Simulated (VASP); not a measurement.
# Ti16Si32H (a cell with a defect) in VASP: further runs

Ti16Si32H (a cell with a defect) is run at these levels: PBE; tasks: single point.

All numbers are computed with VASP 6.6.1; they aren't measurements. Logs are shortened: lines on timing, memory, paths and dates and some standing lists are left out, and cuts for length are marked.

## (1) The cell of the first run

The cell holds a defect, 49 atoms: a = 9.568 Å, b = 9.568 Å, c = 9.814 Å, α = 104.25°, β = 104.25°, γ = 119.67°.

## (2) Single point, PBE

Input file INCAR:

```
  ALGO = Normal
  EDIFF = 1E-6
  ENCUT = 520
  GGA = PE
  ISIF = 2
  ISMEAR = 1
  LASPH = T
  LCHARG = F
  LREAL = Auto
  LWAVE = F
  NBANDS = 190
  NELM = 100
  PREC = Accurate
  SIGMA = 0.1
```

Input file KPOINTS:

```
k-points
0
Gamma
  1 1 1
```

Input file POSCAR:

```
Ti16Si32H
1.0
    4.8081252100      8.2721766700      0.0000000000
    4.8081252100     -8.2721766700      0.0000000000
   -4.8081252100      0.0000000000     -8.5559772500
Ti Si H
16 32 1
Direct
    0.2492035319      0.2504990021     -0.0013792542
    0.3753371975      0.1252355962      0.2496909600
    0.2502249470      0.2523176988      0.4992163928
    0.3762253233      0.1255975067      0.7502480697
    0.2488193354      0.7486498202     -0.0019355183
    0.3791479773      0.6297097860      0.2529923040
    0.2492609150      0.7494606105      0.4981698233
    0.3771153461      0.6275079393      0.7515075608
    0.7468671156      0.2474209446     -0.0033314013
    0.8770027308      0.1288435757      0.2516133721
    0.7509953028      0.2503655693      0.4993341700
    0.8779506699      0.1277558148      0.7530148746
    0.7483666372      0.7501711298     -0.0007451938
    0.8750926838      0.6268958862      0.2504378317
    0.7493964066      0.7508222028      0.5003317984
    0.8769830619      0.6260458930      0.7509249752
    0.4110907534      0.0853532088     -0.0016492911
    0.0872074153      0.4159345291      0.0024321499
    0.0218683561      0.4560643516      0.2490089127
    0.2112659029      0.2852408872      0.2477086810
    0.4136119749      0.0875661607      0.4995224798
    0.0863415877      0.4135909154      0.5024598289
    0.0376926582      0.4620254038      0.7513508092
    0.2138566890      0.2895910468      0.7499407064
    0.4106728999      0.5842115796     -0.0025719749
    0.0877731433      0.9141479818     -0.0011310888
    0.0385488528      0.9624729451      0.2500690109
    0.2125685542      0.7931875130      0.2492765804
    0.4305757440      0.5842306929      0.5073045708
    0.0871070135      0.9150282423      0.4991824995
    0.0406623449      0.9626116850      0.7503270930
    0.2122316941      0.7900218050      0.7498291506
    0.9125328269      0.0873977037      0.0007879651
    0.5869413061      0.4139083811     -0.0010416744
    0.5398708161      0.4624086490      0.2497045358
    0.7064290676      0.2877982810      0.2487833329
    0.9148434128      0.0871750053      0.5002036333
    0.5884553769      0.4128315240      0.4985145803
    0.5396096298      0.4625662435      0.7505934151
    0.7135537414      0.2907843847      0.7502094612
    0.9119979140      0.5866661292     -0.0008589164
    0.5876450492      0.9152938811      0.0001578890
    0.5383456635      0.9616517674      0.2493150176
    0.7142262350      0.7919250929      0.2522629197
    0.9128118555      0.5871172516      0.4992440385
    0.5911844078      0.9195744816      0.5020091661
    0.5372820973      0.9599559303      0.7497133833
    0.7199696877      0.7952683763      0.7549144911
    0.2653140745      0.5831192027      0.3739902005
```

Potentials or basis: VASP PAW PBE potentials, release 64 (Ti_sv, Si, H).

Run with:

```bash
$ cat potpaw_PBE.64/Ti_sv/POTCAR potpaw_PBE.64/Si/POTCAR potpaw_PBE.64/H/POTCAR > POTCAR
$ mpirun -np 1 vasp_gam > vasp.out
```

OUTCAR:

```text
EDIFF = 1E-6
   ENCUT = 520
   GGA = PE
   ISIF = 2
   ISMEAR = 1
   LASPH = T
   LREAL = Auto
   NELM = 100
   PREC = Accurate

 ion  position               nearest neighbor table
   1  0.249  0.250  0.999-  31 2.52  20 2.52  24 2.53  35 2.55  17 2.71  18 2.71  25 2.78  26 2.80
                            34 2.81  33 2.81
   2  0.375  0.125  0.250-  38 2.53  21 2.53  26 2.53  17 2.54  20 2.68  43 2.70  36 2.76  28 2.76
                            27 2.80  35 2.80
   3  0.250  0.252  0.499-  20 2.53  24 2.53  27 2.54  39 2.55  22 2.69  21 2.71  29 2.73  37 2.79
                            30 2.80  38 2.82
   4  0.376  0.126  0.750-  17 2.53  34 2.53  21 2.54  30 2.54  24 2.70  47 2.70  32 2.79  31 2.79
                            39 2.80  40 2.80
   5  0.249  0.749  0.998-  23 2.51  32 2.53  28 2.54  43 2.55  25 2.70  26 2.70  18 2.78  17 2.80
                            41 2.81  42 2.81
   6  0.379  0.630  0.253-  49 1.79  46 2.54  18 2.55  25 2.56  29 2.61  35 2.71  28 2.73  43 2.78
                            44 2.79  20 2.84  19 2.95
   7  0.249  0.749  0.498-  49 1.85  47 2.54  32 2.54  28 2.55  19 2.56  30 2.71  45 2.80  21 2.81
                            22 2.81  46 2.83  29 2.87
   8  0.377  0.628  0.752-  25 2.52  42 2.52  22 2.54  29 2.55  32 2.71  39 2.71  47 2.77  24 2.80
                            23 2.82  48 2.84
   9  0.747  0.247  0.997-  19 2.49  47 2.52  40 2.52  36 2.56  33 2.69  34 2.70  42 2.78  17 2.80
[... 5 lines left out ...]
  12  0.878  0.128  0.753-  33 2.52  18 2.53  46 2.53  37 2.55  40 2.71  31 2.71  48 2.77  23 2.79
                            24 2.81  47 2.82
  13  0.748  0.750  0.999-  48 2.51  39 2.52  44 2.54  27 2.55  42 2.70  41 2.71  34 2.79  33 2.80
                            25 2.80  26 2.82
  14  0.875  0.627  0.250-  30 2.53  45 2.53  41 2.54  34 2.54  19 2.63  44 2.70  35 2.78  27 2.79
                            28 2.81  36 2.81
  15  0.749  0.751  0.500-  44 2.53  35 2.54  48 2.54  31 2.55  29 2.68  46 2.71  45 2.71  37 2.80
                            38 2.80  30 2.81
  16  0.877  0.626  0.751-  41 2.52  26 2.52  45 2.54  38 2.55  23 2.69  48 2.70  40 2.78  32 2.79
                            31 2.80  39 2.80
  17  0.411  0.085  0.998-   4 2.53   2 2.54  32 2.56  36 2.57  26 2.69   1 2.71  34 2.73   5 2.80
                             9 2.80  42 2.87
  18  0.087  0.416  0.002-  12 2.53   6 2.55  23 2.58  19 2.63   1 2.71  25 2.71  33 2.73   5 2.78
                             9 2.81  41 2.86
  19  0.022  0.456  0.249-  49 1.86   9 2.49   7 2.56  22 2.59  36 2.62  14 2.63  18 2.63  10 2.74
                            28 2.81   6 2.95  20 2.98  45 3.12
  20  0.211  0.285  0.248-   1 2.52   3 2.53  33 2.57  29 2.63   2 2.68  27 2.70  35 2.73  10 2.80
                             6 2.84  19 2.98
  21  0.414  0.088  0.500-   2 2.53   4 2.54  28 2.56  40 2.59  38 2.71   3 2.71  30 2.72   7 2.81
                            11 2.81  46 2.86
  22  0.086  0.414  0.502-  10 2.52   8 2.54  23 2.57  19 2.59   3 2.69  37 2.71  11 2.78   7 2.81
                            29 2.84  45 2.87
  23  0.038  0.462  0.751-   5 2.51  11 2.54  22 2.57  18 2.58  16 2.69  40 2.69  32 2.74  12 2.79
                             8 2.82  24 2.88
[... 275 lines left out ...]
   EFERMI_NEDOS =   21; number of points for ismear=-14 and -15
   IALGO  =     38    algorithm
   IMIX   =      4    mixing-type and parameters
     AMIX     =   0.40;   BMIX     =  1.00
     AMIX_MAG =   1.60;   BMIX_MAG =  1.00
  volume/ion in A,a.u.               =      13.89        93.73
  Fermi-wavevector in a.u.,A,eV,Ry     =   1.274319  2.408113 22.094345  1.623889
  Thomas-Fermi vector in A             =   2.407093
   LORBIT       =      0    0 simple, 1 ext, 2 COOP (PROOUT), +10 PAW based schemes
   GGA     = PE    functional components
   LHFCALC =     F    Hartree Fock is set to
   AEXX    =    0.0000 exact exchange contribution
   IVDW    =     0    specifies the selected vdW correction
   LEPSILON=     F    determine dielectric tensor
   LRPA    =     F    only Hartree local field effects (RPA)
 non-spin polarized calculation
 Methfessel and Paxton  Order N= 1 SIGMA  =   0.10
  energy-cutoff  :      520.00
  volume of cell :      680.61
 maximum number of plane-waves:      9169
 NGX is ok and might be reduce to    70

 number of electron     321.0000007 magnetization

 Free energy of the ion-electron system (eV)
  ---------------------------------------------------
  ext. energy  EPLUGINS =         0.00000000
  ---------------------------------------------------
  free energy    TOTEN  =      -329.01125673 eV

  energy without entropy =     -328.99461907  energy(sigma->0) =     -329.00571084

 E-fermi :  10.4560     XC(G=0): -11.6836

 val. band max:       10.4463640388   @ k =   0.0000   0.0000   0.0000
 cond. band min:      11.0175720924   @ k =   0.0000   0.0000   0.0000
 fundamental gap:      0.5712080536
 Fermi energy:        10.4559684883

 k-point     1 :       0.0000    0.0000    0.0000
  band No.  band energies     occupation
      1     -46.0011      2.00000
      2     -45.9894      2.00000
      3     -45.9385      2.00000
      4     -45.9366      2.00000
      5     -45.9264      2.00000
      6     -45.9209      2.00000
[... 164 lines left out ...]
    171      11.4143     -0.00000
    172      11.4240     -0.00000
 [bands above 172 left out]

------------------------ aborting loop because EDIFF is reached ----------------------------------------

  FORCE on cell =-STRESS in cart. coord.  units (eV):
  Direction    XX          YY          ZZ          XY          YZ          ZX
  --------------------------------------------------------------------------------------
  -------------------------------------------------------------------------------------
  Total        1.1187157     -5.9863547     -4.8564802      2.0619364     -0.5015654     -1.1000011
  in kB        2.6335110    -14.0921689    -11.4323897      4.8538981     -1.1807093     -2.5894559
  external PRESSURE =      -7.6303492 kB  Pullay stress =       0.0000000 kB

 VOLUME and BASIS-vectors are now :
 -----------------------------------------------------------------------------
  energy-cutoff  :      520.00
  volume of cell :      680.61
      direct lattice vectors                 reciprocal lattice vectors
     4.808125210  8.272176670  0.000000000     0.103990636  0.060443583 -0.058438678
     4.808125210 -8.272176670  0.000000000     0.103990636 -0.060443583 -0.058438678
    -4.808125210  0.000000000 -8.555977250     0.000000000  0.000000000 -0.116877356

 POSITION                                       TOTAL-FORCE (eV/Angst)
 -----------------------------------------------------------------------------------
     -2.39886     -0.01072     -8.54418         0.001769     -0.010478      0.003551
      1.20627      2.06888     -2.13635         0.012880     -0.004338      0.012292
      0.01599     -0.01731     -4.27128         0.001262     -0.013506     -0.009241
     -1.19446      2.07324     -6.41911         0.012241      0.001022     -0.007780
     -0.00286     -4.13469     -8.53942         0.002067     -0.003211      0.006197
      3.63430     -2.07269     -2.16460         0.014798      0.005739      0.015076
[... 41 lines left out ...]
      3.65573     -0.62288     -6.45903         0.000490     -0.002501     -0.005327
      2.28118     -2.62894     -3.19985        -0.009575      0.012269     -0.018196
 -----------------------------------------------------------------------------------
    total drift:                                0.064083     -0.031486     -0.011438

  FREE ENERGIE OF THE ION-ELECTRON SYSTEM (eV)
  ---------------------------------------------------
  free  energy   TOTEN  =      -329.0112567261 eV

  energy  without entropy=     -328.9946190690  energy(sigma->0) =     -329.00571084
```

It took 2.7 min on 1 thread of AMD EPYC 9R45 (Zen 5), shared host; peak memory 0.77 GiB.

What came out:

```
Free energy            : -329.0113 eV
Pressure               : -0.8 GPa
Largest force          : 0.029 eV/Å
Band gap on the k mesh : zero (an odd number of electrons rules out a gap without spin polarisation)
```

Forces in eV/Å, atoms in the order of the input:
```
Ti   0.002 -0.010  0.004
Ti   0.013 -0.004  0.012
Ti   0.001 -0.014 -0.009
Ti   0.012  0.001 -0.008
Ti   0.002 -0.003  0.006
Ti   0.015  0.006  0.015
Ti  -0.003 -0.011 -0.007
Ti  -0.008  0.000  0.000
Ti  -0.013  0.004  0.005
Ti   0.019  0.005  0.004
Ti  -0.001 -0.010  0.001
Ti   0.001  0.009 -0.015
Ti  -0.003  0.004  0.008
Ti   0.007 -0.006 -0.003
Ti   0.012 -0.024 -0.009
Ti   0.016  0.009 -0.009
Si  -0.007  0.012  0.001
Si  -0.003 -0.005 -0.003
Si  -0.010 -0.005  0.005
Si  -0.003  0.003  0.002
Si   0.000  0.001 -0.002
Si   0.009  0.007  0.000
Si   0.002  0.007  0.003
Si   0.002 -0.006 -0.003
Si  -0.005 -0.013 -0.005
Si  -0.004  0.019  0.000
Si  -0.002  0.006 -0.001
Si  -0.004  0.003 -0.005
Si  -0.008  0.008  0.015
Si  -0.003 -0.004  0.001
Si  -0.009 -0.011 -0.001
Si   0.000  0.014 -0.001
Si  -0.006 -0.010  0.005
Si  -0.001  0.017  0.001
Si  -0.001  0.009 -0.001
Si   0.004 -0.007  0.000
Si  -0.005  0.007 -0.001
Si  -0.008 -0.010 -0.001
Si  -0.002 -0.009  0.003
Si   0.005  0.009  0.008
Si  -0.001  0.007  0.002
Si   0.008 -0.001 -0.007
Si  -0.002 -0.005  0.003
Si  -0.007  0.002  0.008
Si   0.001 -0.004  0.000
Si   0.002  0.003 -0.008
Si  -0.003 -0.006  0.011
Si   0.000 -0.003 -0.005
H   -0.010  0.012 -0.018
```

Stress tensor (GPa, compression positive):
```
 0.26  0.49 -0.26
 0.49 -1.41 -0.12
-0.26 -0.12 -1.14
```

Levels at points of the mesh, in eV from the Fermi level:
| k point | band 157 | band 158 | band 159 | band 160 | band 161 | band 162 | band 163 | band 164 | band 165 | band 166 |
| --- | --- | --- | --- | --- | --- | --- | --- | --- | --- | --- |
| (0.00, 0.00, 0.00) | -0.36 | -0.12 | -0.10 | -0.05 | -0.01 | 0.56 | 0.60 | 0.69 | 0.74 | 0.76 |

Caveat: the k points lie up to 0.84 Å⁻¹ apart, too coarse for converged energies and pressures of a metal; an odd number of electrons without spin polarisation forces a metal; a magnetic or distorted state may lie lower.

## (3) Single point, PBE

Input file INCAR:

```
  ALGO = Normal
  EDIFF = 1E-6
  ENCUT = 520
  GGA = PE
  ISIF = 2
  ISMEAR = 1
  LASPH = True
  LCHARG = False
  LREAL = Auto
  LWAVE = False
  NBANDS = 190
  NELM = 60
  PREC = Accurate
  SIGMA = 0.1
```

KPOINTS is that of step 2.

Input file POSCAR:

```
Ti16Si32H
1.0
    4.8081252100      8.2721766700      0.0000000000
    4.8081252100     -8.2721766700      0.0000000000
   -4.8081252100      0.0000000000     -8.5559772500
Ti Si H
16 32 1
Direct
    0.2494022003      0.2499619618     -0.0000135168
    0.3755884314      0.1232157675      0.2510906080
    0.2501538336      0.2504013568      0.5007098277
    0.3762937504      0.1252548694      0.7517677036
    0.2484603181      0.7482610352     -0.0012719310
    0.3766904144      0.6260372616      0.2521643086
    0.2462631774      0.7461329447      0.4974641762
    0.3767313032      0.6271260173      0.7523500897
    0.7476776016      0.2479588954     -0.0028029755
    0.8748798420      0.1250588865      0.2509463955
    0.7482230325      0.2467591946      0.4988000133
    0.8786260272      0.1284184234      0.7537727372
    0.7485675154      0.7495369922     -0.0007136021
    0.8763139681      0.6244796125      0.2499069731
    0.7504241082      0.7487831075      0.4998895027
    0.8771478818      0.6256889055      0.7512197403
    0.4118232839      0.0859307492      0.0003015600
    0.0886822365      0.4157617312      0.0008416212
    0.0346389839      0.4559776826      0.2483261709
    0.2120244672      0.2879811599      0.2507627876
    0.4142882015      0.0904684428      0.5026970085
    0.0870466140      0.4138544494      0.5010319039
    0.0376561097      0.4602475086      0.7501505632
    0.2143924231      0.2906886656      0.7520676221
    0.4132370391      0.5857904375      0.0004611275
    0.0863564223      0.9131744124     -0.0002795262
    0.0375278666      0.9627426128      0.2517196599
    0.1949415841      0.7917936440      0.2430453529
    0.4129020295      0.5823521282      0.5010312700
    0.0853403446      0.9132218523      0.5005490203
    0.0382238726      0.9620562811      0.7514006719
    0.2151416683      0.7914018944      0.7529043520
    0.9119095947      0.0849031331      0.0001460567
    0.5852995539      0.4130793079     -0.0001002661
    0.5388456225      0.4604855089      0.2511062365
    0.7108702515      0.2885132339      0.2501933042
    0.9191453697      0.0876338678      0.5015133319
    0.5867901953      0.4132614202      0.5002609888
    0.5374002047      0.4618395277      0.7514164220
    0.7131858522      0.2883485659      0.7496483845
    0.9057305976      0.5803359984     -0.0046453239
    0.5879815456      0.9137472157     -0.0009214459
    0.5392329083      0.9619182967      0.2479352362
    0.7128457617      0.7882939574      0.2509937492
    0.9116558636      0.5840341352      0.4983620692
    0.6038513548      0.9196685873      0.5012159852
    0.5383037527      0.9597720515      0.7478868379
    0.7134466935      0.7892561375      0.7511966737
    0.3593400615      0.7917167574      0.3755375642
```

Potentials or basis: VASP PAW PBE potentials, release 64 (Ti_sv, Si, H).

Run with:

```bash
$ cat potpaw_PBE.64/Ti_sv/POTCAR potpaw_PBE.64/Si/POTCAR potpaw_PBE.64/H/POTCAR > POTCAR
$ mpirun -np 1 vasp_gam > vasp.out
```

Wall time 2.7 min (1 thread of AMD EPYC 9R45 (Zen 5), shared host); peak memory 0.77 GiB.

The run converged. Its results:

* Free energy: -329.0116 eV
* Pressure: -0.8 GPa
* Largest force: 0.020 eV/Å
* Band gap on the k mesh: zero (an odd number of electrons rules out a gap without spin polarisation)

Forces in eV/Å, atoms in the order of the input:
```
Ti  -0.017 -0.004 -0.001
Ti  -0.003  0.007  0.003
Ti   0.003  0.000 -0.014
Ti   0.004  0.009 -0.001
Ti   0.001  0.001  0.001
Ti   0.004  0.003 -0.001
Ti  -0.015  0.002  0.004
Ti  -0.005 -0.010 -0.001
Ti   0.003 -0.006 -0.001
Ti   0.002 -0.004 -0.013
Ti   0.003  0.006  0.005
Ti   0.011  0.003  0.001
Ti  -0.017 -0.005  0.001
Ti  -0.001  0.008  0.000
Ti   0.003  0.019 -0.006
Ti   0.005  0.004  0.007
Si   0.000  0.004  0.001
Si   0.002 -0.007 -0.001
Si  -0.006 -0.008  0.004
Si   0.002  0.002  0.001
Si   0.006  0.001 -0.007
Si   0.002  0.004  0.001
Si  -0.002 -0.001  0.002
Si  -0.001 -0.003  0.001
Si   0.000 -0.005  0.001
Si   0.001  0.000  0.003
Si  -0.003 -0.002  0.000
Si   0.004  0.012 -0.016
Si   0.009 -0.008  0.002
Si   0.001 -0.004 -0.001
Si   0.002 -0.003  0.001
Si   0.000  0.002  0.003
Si   0.000 -0.004  0.000
Si   0.000  0.002  0.002
Si  -0.003  0.001  0.000
Si   0.004  0.001  0.002
Si  -0.002 -0.001 -0.003
Si   0.003  0.000  0.000
Si   0.002  0.000  0.000
Si   0.000  0.002  0.002
Si  -0.004  0.004  0.005
Si  -0.001 -0.006 -0.001
Si  -0.001 -0.001  0.005
Si   0.001  0.002  0.001
Si  -0.001 -0.003  0.000
Si  -0.015 -0.008 -0.002
Si   0.004  0.005  0.005
Si   0.000 -0.006 -0.001
H    0.009 -0.009  0.009
```

Stress tensor (GPa, compression positive):
```
 0.28  0.48 -0.26
 0.48 -1.39 -0.11
-0.26 -0.11 -1.14
```

Levels at points of the mesh, in eV from the Fermi level:
| k point | band 159 | band 160 | band 161 | band 162 | band 163 | band 164 |
| --- | --- | --- | --- | --- | --- | --- |
| (0.00, 0.00, 0.00) | -0.10 | -0.05 | -0.01 | 0.56 | 0.60 | 0.69 |

Caveat: the k points lie up to 0.84 Å⁻¹ apart, too coarse for converged energies and pressures of a metal; an odd number of electrons without spin polarisation forces a metal; a magnetic or distorted state may lie lower.

(Continued in part 2 of 3.)

The gap in the log of VASP goes by the Fermi energy; the results here count the filled bands.